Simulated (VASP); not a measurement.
# MoP (P-6m2) in VASP: further runs

Runs on MoP. Level: PBEsol. Tasks: elastic constants.

Program: VASP 6.6.1. These are calculated values, not measurements. Logs are shortened: lines on timing, memory, paths and dates and some standing lists are left out, and cuts for length are marked.

## 1. The cell of the first run

The structure is hexagonal, space group P-6m2 (No. 187). Conventional cell: a = 3.202 Å, b = 3.202 Å, c = 3.171 Å, α = 90.00°, β = 90.00°, γ = 120.00°. Mo (site symmetry -6m2) has 6 P at 2.44 Å and 8 Mo at 3.17 to 3.20 Å within 3.3 Å. Within 3.3 Å of P (site symmetry -6m2) lie 6 Mo at 2.44 Å and 8 P at 3.17 to 3.20 Å.

## 2. Elastic constants, PBEsol

Contents of INCAR:

```
  PREC = Accurate
  ENCUT = 500
  EDIFF = 1E-8
  ISMEAR = -1
  SIGMA = 0.08
  LREAL = F
  LASPH = T
  NELM = 120
  ALGO = Normal
  ISIF = 3
  LWAVE = F
  LCHARG = F
  GGA = PS
  IBRION = 6
  NFREE = 2
  POTIM = 0.015
  NSW = 1
  GGA_COMPAT = F
```

Contents of KPOINTS:

```
regular mesh
0
Gamma
  18 18 16
```

Contents of POSCAR:

```
MoP
1.0
    3.2015844412      0.0000000000      0.0000000000
   -1.6007922206      2.7726534585      0.0000000000
    0.0000000000      0.0000000000      3.1705378643
Mo P
1 1
Direct
    0.0000000000      0.0000000000      0.0000000000
    0.3333333333      0.6666666667      0.5000000000
```

Potentials or basis: VASP PAW PBE potentials, release 64 (Mo_sv, P).

Launch:

```sh
cat potpaw_PBE.64/Mo_sv/POTCAR potpaw_PBE.64/P/POTCAR > POTCAR
mpirun -np 1 vasp_std > vasp.out
```

OUTCAR:

```text
PREC = Accurate
   ENCUT = 500
   EDIFF = 1E-8
   ISMEAR = -1
   LREAL = F
   LASPH = T
   NELM = 120
   ISIF = 3
   GGA = PS
   IBRION = 6
   NFREE = 2
   POTIM = 0.015
   NSW = 1

 ion  position               nearest neighbor table
   1  0.000  0.000  0.000-   2 2.44   2 2.44   2 2.44   2 2.44   2 2.44   2 2.44
   2  0.333  0.667  0.500-   1 2.44   1 2.44   1 2.44   1 2.44   1 2.44   1 2.44

  LATTYP: Found a hexagonal cell.
 ALAT       =     3.2015844412
 C/A-ratio  =     0.9903027462

  Lattice vectors:

 A1 = (   3.2015844412,   0.0000000000,   0.0000000000)
 A2 = (  -1.6007922206,   2.7726534585,   0.0000000000)
 A3 = (   0.0000000000,   0.0000000000,   3.1705378643)

Analysis of symmetry for initial positions (statically):
=====================================================================
 Subroutine PRICEL returns:
 Original cell was already a primitive cell.

 Routine SETGRP: Setting up the symmetry group for a
 hexagonal supercell.

 Subroutine GETGRP returns: Found 12 space group operations
 (whereof 12 operations were pure point group operations)
 out of a pool of 24 trial point group operations.

The static configuration has the point symmetry D_3h.

Analysis of symmetry for dynamics (positions and initial velocities):
=====================================================================
 Subroutine PRICEL returns:
 Original cell was already a primitive cell.

 Routine SETGRP: Setting up the symmetry group for a
 hexagonal supercell.

 Subroutine GETGRP returns: Found 12 space group operations
 (whereof 12 operations were pure point group operations)
 out of a pool of 24 trial point group operations.

The dynamic configuration has the point symmetry D_3h.

 Subroutine INISYM returns: Found 12 space group operations
 (whereof 12 operations are pure point group operations),
 and found     1 'primitive' translations

----------------------------------------------------------------------------------------

                                     Primitive cell

  volume of cell :      28.1445

  direct lattice vectors                    reciprocal lattice vectors
     3.201584441  0.000000000  0.000000000     0.312345346  0.180332670  0.000000000
    -1.600792221  2.772653458  0.000000000     0.000000000  0.360665339  0.000000000
     0.000000000  0.000000000  3.170537864     0.000000000  0.000000000  0.315403898

  length of vectors
     3.201584441  3.201584441  3.170537864     0.360665339  0.360665339  0.315403898

  position of ions in fractional coordinates (direct lattice)
     0.000000000  0.000000000  0.000000000
     0.333333333  0.666666667  0.500000000

  ion indices of the primitive-cell ions
   primitive index   ion index
                 1           1
                 2           2

----------------------------------------------------------------------------------------

 KPOINTS: regular mesh

Automatic generation of k-mesh.
 Grid dimensions read from file:
 generate k-points for:   18   18   16

 Generating k-lattice:

  Cartesian coordinates                     Fractional coordinates (reciprocal lattice)
     0.017352519  0.010018482  0.000000000     0.055555556 -0.000000000  0.000000000
     0.000000000  0.020036963  0.000000000     0.000000000  0.055555556  0.000000000
     0.000000000  0.000000000  0.019712744     0.000000000  0.000000000  0.062500000

  Length of vectors
     0.020036963  0.020036963  0.019712744

  Shift w.r.t. Gamma in fractional coordinates (k-lattice)
     0.000000000  0.000000000  0.000000000

 Subroutine IBZKPT returns following result:
 ===========================================

 Found    333 irreducible k-points:

 Following reciprocal coordinates:
            Coordinates               Weight
  0.000000  0.000000  0.000000      1.000000
  0.055556  0.000000  0.000000      6.000000
  0.111111  0.000000  0.000000      6.000000
  0.166667  0.000000  0.000000      6.000000
  0.222222  0.000000  0.000000      6.000000
  0.277778  0.000000  0.000000      6.000000
[... 57 lines left out ...]
     AMIX_MAG =   1.60;   BMIX_MAG =  1.00
  volume/ion in A,a.u.               =      14.07        94.96
  Fermi-wavevector in a.u.,A,eV,Ry     =   1.436134  2.713899 28.061743  2.062480
  Thomas-Fermi vector in A             =   2.555356
   LORBIT       =      0    0 simple, 1 ext, 2 COOP (PROOUT), +10 PAW based schemes
   GGA     = PS    functional components
   LHFCALC =     F    Hartree Fock is set to
   AEXX    =    0.0000 exact exchange contribution
   IVDW    =     0    specifies the selected vdW correction
   LEPSILON=     F    determine dielectric tensor
   LRPA    =     F    only Hartree local field effects (RPA)
 finite differences with symmetry
 non-spin polarized calculation
  energy-cutoff  :      500.00
  volume of cell :       28.14
 maximum number of plane-waves:       732
 NGX is ok and might be reduce to    24
   NGX = 11   NGY = 11   NGZ = 11

--------------------------------------- Ionic step        1  -------------------------------------------

 number of electron      18.9999998 magnetization

 Free energy of the ion-electron system (eV)
  ---------------------------------------------------
  ext. energy  EPLUGINS =         0.00000000
  ---------------------------------------------------
  free energy    TOTEN  =       -19.05906821 eV

  energy without entropy =      -19.04231429  energy(sigma->0) =      -19.05069125

------------------------ aborting loop because EDIFF is reached ----------------------------------------

  FORCE on cell =-STRESS in cart. coord.  units (eV):
  Direction    XX          YY          ZZ          XY          YZ          ZX
  --------------------------------------------------------------------------------------
  -------------------------------------------------------------------------------------
  Total        0.2357563      0.2357563      0.2564863      0.0000000      0.0000000      0.0000000
  in kB       13.4208616     13.4208616     14.6009522      0.0000000      0.0000000      0.0000000
  external PRESSURE =      13.8142251 kB  Pullay stress =       0.0000000 kB
[... 89 lines left out ...]
  FREE ENERGIE OF THE ION-ELECTRON SYSTEM (eV)
  ---------------------------------------------------
  free  energy   TOTEN  =       -19.0474751258 eV

  energy  without entropy=      -19.0313647525  energy(sigma->0) =      -19.03941994

[... ionic steps 4 to 18 ...]

--------------------------------------- Ionic step       19  -------------------------------------------

 number of electron      18.9999998 magnetization

------------------------ aborting loop because EDIFF is reached ----------------------------------------
[... 67 lines left out ...]
--------------------------------------- Ionic step       21  -------------------------------------------

 number of electron      18.9999998 magnetization

 Free energy of the ion-electron system (eV)
  ---------------------------------------------------
  ext. energy  EPLUGINS =         0.00000000
  ---------------------------------------------------
  free energy    TOTEN  =       -19.05740777 eV

  energy without entropy =      -19.04062784  energy(sigma->0) =      -19.04901781

 E-fermi :  12.1233     XC(G=0): -12.8113

 val. band max:       12.1204760694   @ k =   0.1667   0.0556   0.0000
 cond. band min:      12.1241314810   @ k =   0.2222   0.2222   0.1875
 fundamental gap:      0.0036554116
 Fermi energy:        12.1233350440

 k-point     1 :       0.0000    0.0000    0.0000
  band No.  band energies     occupation
      1     -48.9557      2.00000
      2     -23.1456      2.00000
      3     -22.9257      2.00000
      4     -22.9257      2.00000
      5      -1.9310      2.00000
      6       7.7817      2.00000
      7       8.7504      2.00000
      8       8.7504      2.00000
      9      11.4537      1.99954
     10      12.4201      0.04779
     11      12.4201      0.04779
     12      16.3729      0.00000
     13      16.3729      0.00000
[... 354 lines left out ...]
  band No.  band energies     occupation
      1     -48.9192      2.00000
      2     -23.2760      2.00000
      3     -23.0947      2.00000
      4     -23.0364      2.00000
      5       0.7646      2.00000
      6       4.9872      2.00000
      7       8.0467      2.00000
      8       8.2069      2.00000
      9      10.8709      2.00000
     10      11.3944      1.99978
     11      13.4714      0.00000
     12      14.3602      0.00000
     13      17.3681      0.00000

 [... further k-points ...]

------------------------ aborting loop because EDIFF is reached ----------------------------------------

  FORCE on cell =-STRESS in cart. coord.  units (eV):
  Direction    XX          YY          ZZ          XY          YZ          ZX
  --------------------------------------------------------------------------------------
  -------------------------------------------------------------------------------------
  Total        0.2420589      0.2420589      0.2601988      0.0000000      0.0000000      0.0000000
  in kB       13.7796482     13.7796482     14.8122944      0.0000000      0.0000000      0.0000000
  external PRESSURE =      14.1238636 kB  Pullay stress =       0.0000000 kB
[... 17 lines left out ...]
  FREE ENERGIE OF THE ION-ELECTRON SYSTEM (eV)
  ---------------------------------------------------
  free  energy   TOTEN  =       -19.0574077745 eV

  energy  without entropy=      -19.0406278438  energy(sigma->0) =      -19.04901781

 INTERNAL STRAIN TENSORS FROM STRAINED CELLS
 ============================================

 INTERNAL STRAIN TENSOR FOR ION    1 for displacements in x,y,z  (eV/Angst):
          X           Y           Z          XY          YZ          ZX
  --------------------------------------------------------------------------------
  x    -0.00000     0.00000     0.00000    -8.06010     0.00000    -0.00000
  y    -8.07012     8.07703     0.00000    -0.00004     0.00005    -0.00011
  z     0.00000     0.00000     0.00000     0.00000     0.00225     0.00000

 INTERNAL STRAIN TENSORS FROM DISPLACED ATOMS
 ============================================

 INTERNAL STRAIN TENSOR FOR ION    1 for displacements in x,y,z  (eV/Angst):
          X           Y           Z          XY          YZ          ZX
  --------------------------------------------------------------------------------
  x     0.00000     0.00000     0.00000    -8.06503     0.00000     0.00000
  y    -8.06503     8.06503     0.00000     0.00000     0.00000     0.00000
  z     0.00000     0.00000     0.00000     0.00000     0.00000     0.00000

 INTERNAL STRAIN TENSOR FOR ION    2 for displacements in x,y,z  (eV/Angst):
          X           Y           Z          XY          YZ          ZX
  --------------------------------------------------------------------------------
  x     0.00000    -0.00000     0.00000     8.06642     0.00000     0.00000
  y     8.06642    -8.06642     0.00000     0.00000     0.00000     0.00000
  z     0.00000     0.00000     0.00000     0.00000     0.00000     0.00000

 Eigenvectors and eigenvalues of the dynamical matrix
 ----------------------------------------------------

   1 f  =   12.410808 THz    77.979406 2PiTHz  413.979991 cm-1    51.326954 meV
             X         Y         Z           dx          dy          dz
      0.000000  0.000000  0.000000     0.000000    0.000000   -0.494043
     -0.000000  1.848436  1.585269     0.000000    0.000000    0.869438
[... 21 lines left out ...]
   6 f/i=    0.001025 THz     0.006440 2PiTHz    0.034191 cm-1     0.004239 meV
             X         Y         Z           dx          dy          dz
      0.000000  0.000000  0.000000     0.869492    0.000000    0.000000
     -0.000000  1.848436  1.585269     0.493947    0.000000    0.000000

--------------------------------------------------------------------------------------------------------

 ELASTIC MODULI CONTR FROM IONIC RELAXATION (kBar)
 Direction    XX          YY          ZZ          XY          YZ          ZX
 --------------------------------------------------------------------------------
 XX        -252.3119    252.3119      0.0000     -0.0000      0.0000      0.0000
 YY         252.3119   -252.3119      0.0000      0.0000      0.0000      0.0000
 ZZ           0.0000      0.0000      0.0000      0.0000      0.0000      0.0000
 XY          -0.0000      0.0000      0.0000   -252.3119      0.0000      0.0000
 YZ           0.0000      0.0000      0.0000      0.0000      0.0000      0.0000
 ZX           0.0000      0.0000      0.0000      0.0000      0.0000      0.0000
 --------------------------------------------------------------------------------

 TOTAL ELASTIC MODULI (kBar)
 Direction    XX          YY          ZZ          XY          YZ          ZX
 --------------------------------------------------------------------------------
 XX        3681.0698   1362.0501   1713.1321     -0.0000      0.0000      0.0000
 YY        1362.0501   3681.0698   1713.1321      0.0000      0.0000      0.0000
 ZZ        1713.1321   1713.1321   5213.0813      0.0000      0.0000      0.0000
 XY           0.0000      0.0000      0.0000   1159.5098      0.0000      0.0000
 YZ          -0.0000      0.0000      0.0000      0.0000   1872.0651      0.0000
 ZX           0.0000      0.0000      0.0000      0.0000      0.0000   1872.0650
 --------------------------------------------------------------------------------
```

It took 60 min on 1 thread of Oxide Virtual Turin-like, shared host; peak memory 0.9 GiB.

Results:

| Item | Value |
| --- | --- |
| Voigt bulk modulus | 248 GPa |
| Highest phonon frequency at Γ | 414 cm⁻¹ |

Phonon frequencies in cm⁻¹ (negative: imaginary):
```
              q point        frequencies
(0.000, 0.000, 0.000)  0 0 0 413 413 414
```

Elastic tensor in Voigt notation (GPa, in the Cartesian axes of the cell as first typed):
```
369 138 173   0   0   0
138 369 173   0   0   0
173 173 523   0   0   0
  0   0   0 187   0   0
  0   0   0   0 187   0
  0   0   0   0   0 116
```

Clamped-ion elastic tensor (GPa):
```
395 112 173   0   0   0
112 395 173   0   0   0
173 173 523   0   0   0
  0   0   0 187   0   0
  0   0   0   0 187   0
  0   0   0   0   0 141
```

Note on the elastic constants: the cell is under a pressure of 1.4 GPa, the mean of the first three numbers on the first "in kB" line of OUTCAR. By the convention of its IBRION = 6 tables, VASP leaves the pressure out of the nine constants of the upper-left block (C11, C12, …, C33). The slopes of stress against strain, which give the moduli and decide stability, include it. So 1.4 GPa was added to those nine, and the others, such as C44, are unchanged. That makes C11 369 GPa in place of 368, and the Voigt bulk modulus 248 GPa in place of 246. The table in the OUTCAR excerpt is as VASP printed it.

Caveat: the cell is under stress, which shifts elastic constants; the PAW data sets were made with another functional, which shifts forces and pressure a little.

## 3. Elastic constants, PBEsol

This run uses another cell than the first one, of 14.13 Å³/atom.

Contents of INCAR:

```
PREC = Accurate
ENCUT = 500
EDIFF = 1E-8
ISMEAR = -1
SIGMA = 0.08
LREAL = False
LASPH = True
NELM = 120
ALGO = Normal
ISIF = 3
LWAVE = False
LCHARG = False
GGA = PS
NBANDS = 16
IBRION = 6
NFREE = 2
POTIM = 0.015
NSW = 1
GGA_COMPAT = False
```

Contents of KPOINTS:

```
Automatic mesh
0
Gamma
  18 18 16
```

Contents of POSCAR:

```
MoP
1.0
    3.2070906013      0.0000000000      0.0000000000
   -1.6035453007      2.7774219330      0.0000000000
    0.0000000000      0.0000000000      3.1731845373
Mo P
1 1
Direct
    0.0000000000      0.0000000000      0.0000000000
    0.3333333333      0.6666666667      0.5000000000
```

Potentials or basis: VASP PAW PBE potentials, release 64 (Mo_sv, P).

Launch:

```sh
cat potpaw_PBE.64/Mo_sv/POTCAR potpaw_PBE.64/P/POTCAR > POTCAR
mpirun -np 1 vasp_std > vasp.out
```

OUTCAR:

```text
PREC = Accurate
   ENCUT = 500
   EDIFF = 1E-8
   ISMEAR = -1
   LREAL = False
   LASPH = True
   NELM = 120
   ISIF = 3
   GGA = PS
   IBRION = 6
   NFREE = 2
   POTIM = 0.015
   NSW = 1

 ion  position               nearest neighbor table
   1  0.000  0.000  0.000-   2 2.44   2 2.44   2 2.44   2 2.44   2 2.44   2 2.44
[... 908 lines left out ...]
      0.000000  0.000000  0.000000    -0.225521    0.439468    0.000000
     -0.000000  1.851615  1.586592     0.396975   -0.773576    0.000000
[... 21 lines left out ...]
   6 f/i=    0.000910 THz     0.005719 2PiTHz    0.030360 cm-1     0.003764 meV
             X         Y         Z           dx          dy          dz
      0.000000  0.000000  0.000000    -0.607266    0.622284   -0.000000
     -0.000000  1.851615  1.586592    -0.344987    0.353519   -0.000000

--------------------------------------------------------------------------------------------------------

 ELASTIC MODULI CONTR FROM IONIC RELAXATION (kBar)
 Direction    XX          YY          ZZ          XY          YZ          ZX
 --------------------------------------------------------------------------------
 XX        -243.8058    243.8058      0.0000      0.0000     -0.0000      0.0000
 YY         243.8058   -243.8058     -0.0000      0.0000      0.0000     -0.0000
 ZZ           0.0000     -0.0000     -0.0000     -0.0000      0.0000     -0.0000
 XY           0.0000      0.0000     -0.0000   -243.8058     -0.0000     -0.0000
 YZ          -0.0000      0.0000      0.0000     -0.0000     -0.0000     -0.0000
 ZX           0.0000     -0.0000     -0.0000     -0.0000     -0.0000     -0.0000
 --------------------------------------------------------------------------------

 TOTAL ELASTIC MODULI (kBar)
 Direction    XX          YY          ZZ          XY          YZ          ZX
 --------------------------------------------------------------------------------
 XX        3637.3511   1336.6087   1684.5560     -0.0000     -0.0000     -0.0000
 YY        1336.6087   3637.3511   1684.5560     -0.0000     -0.0000     -0.0000
 ZZ        1684.5560   1684.5560   5155.1029     -0.0000      0.0000     -0.0000
 XY          -0.0000     -0.0000     -0.0000   1150.3712     -0.0000     -0.0000
 YZ          -0.0000     -0.0000      0.0000     -0.0000   1843.0630     -0.0000
 ZX           0.0000     -0.0000     -0.0000     -0.0000     -0.0000   1843.0628
 --------------------------------------------------------------------------------
```

OSZICAR:

```text
N       E                     dE             d eps       ncg     rms          rms(c)
DAV:   1     0.113443692279E+03    0.11344E+03   -0.97079E+03 10680   0.110E+03
DAV:   2    -0.179296214070E+02   -0.13137E+03   -0.12823E+03 13720   0.307E+02
DAV:   3    -0.201028619388E+02   -0.21732E+01   -0.21668E+01 12320   0.383E+01
DAV:   4    -0.201116137902E+02   -0.87519E-02   -0.87512E-02 13872   0.286E+00
[... 245 lines left out ...]
DAV:   3    -0.190581246780E+02    0.14980E-03   -0.44049E-04 19104   0.148E-01    0.246E-02
DAV:   4    -0.190581265578E+02   -0.18799E-05   -0.45813E-05 20600   0.491E-02    0.169E-02
DAV:   5    -0.190581255673E+02    0.99051E-06   -0.12859E-06 19440   0.138E-02    0.293E-03
DAV:   6    -0.190581254785E+02    0.88846E-07   -0.28082E-07 20128   0.410E-03    0.146E-03
DAV:   7    -0.190581254767E+02    0.17553E-08   -0.44231E-08 17888   0.218E-03
  21 F= -.19058125E+02 E0= -.19049668E+02  d E =-.169145E-01
```

Run time: 1.6 h. Hardware: 1 thread of Oxide Virtual Turin-like, shared host; peak memory 1 GiB.

What came out:

```
Voigt bulk modulus            : 243 GPa
Highest phonon frequency at Γ : 411 cm⁻¹
```

Phonon frequencies in cm⁻¹ (negative: imaginary):
```tsv
q point	frequencies
(0.000, 0.000, 0.000)	0 0 0 411 411 411
```

Elastic tensor in Voigt notation (GPa, in the Cartesian axes of the cell as first typed):
```
364 134 169   0   0   0
134 364 169   0   0   0
169 169 516   0   0   0
  0   0   0 184   0   0
  0   0   0   0 184   0
  0   0   0   0   0 115
```

Clamped-ion elastic tensor (GPa):
```
388 110 169   0   0   0
110 388 169   0   0   0
169 169 516   0   0   0
  0   0   0 184   0   0
  0   0   0   0 184   0
  0   0   0   0   0 139
```

Note on the elastic constants: here the cell is under a pressure of 0.37 GPa, so 0.37 GPa was added to the nine constants of the upper-left block (C11, C12, …, C33). The table in the OUTCAR excerpt is as VASP printed it.

Caveat: the PAW data sets were made with another functional, which shifts forces and pressure a little.
